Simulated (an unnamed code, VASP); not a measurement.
**SnO2 in VASP and in the unnamed code**

```
Sn O
1.0
    -0.02572    2.57165    2.57165
     2.57165   -0.02572    2.57165
     2.54594    2.54594    0.00000
Sn O
1 2
Direct
  0.00000 0.00000 0.00000
  0.25000 0.25000 0.25000
  0.75000 0.75000 0.75000
```

Change from the starting cell: strain -0.0200 x Voigt [0, 0, 0, 0, 0, 1], atoms carried along.

Alike in both runs: task single point; functional PBE; k mesh 16 × 16 × 16; occupations gaussian, width 0.15 eV; no spin polarisation.

|  | VASP | unnamed code |
| --- | --- | --- |
| version | VASP 6.6.1 | unnamed code |
| potentials or method | VASP PAW PBE potentials, release 64 (Sn_d, O) | scalar-relativistic, plane waves, PAW |
| plane-wave cutoff (eV) | 520 | 420 |
| valence electrons in the cell | 26 | 26 |

```tsv
	VASP	unnamed code	unnamed code less VASP
gap on the k mesh at the Fermi level (eV)	none	none	-
pressure (GPa)	0.6	0.1	-0.57
traceless stress, the component that is largest in VASP (GPa)	0.32	0.25	-0.068
rms of the force components (eV/Å)	0.021	0.018	-0.0025
```

Atom by atom the forces differ by 0.003 eV/Å (rms over components). A gap of «none» marks a metal or a gap that the smearing closes. With one functional, cell and mesh, what is left measures potentials, basis and numerics.

Run times:

- unnamed code: 19 s of wall time on 1 thread of an Intel Xeon Platinum 8259CL (Skylake/Cascade Lake), started by `dft run input.yaml --threads 1 --pin off --max-ram 2560MiB --backend cpu --events-out ev --progress --plain --runs-dir out`.

Each time is that of a single run on a host shared with other jobs, which can slow it. A time includes anything else that the run computed. The unnamed code was a development build.
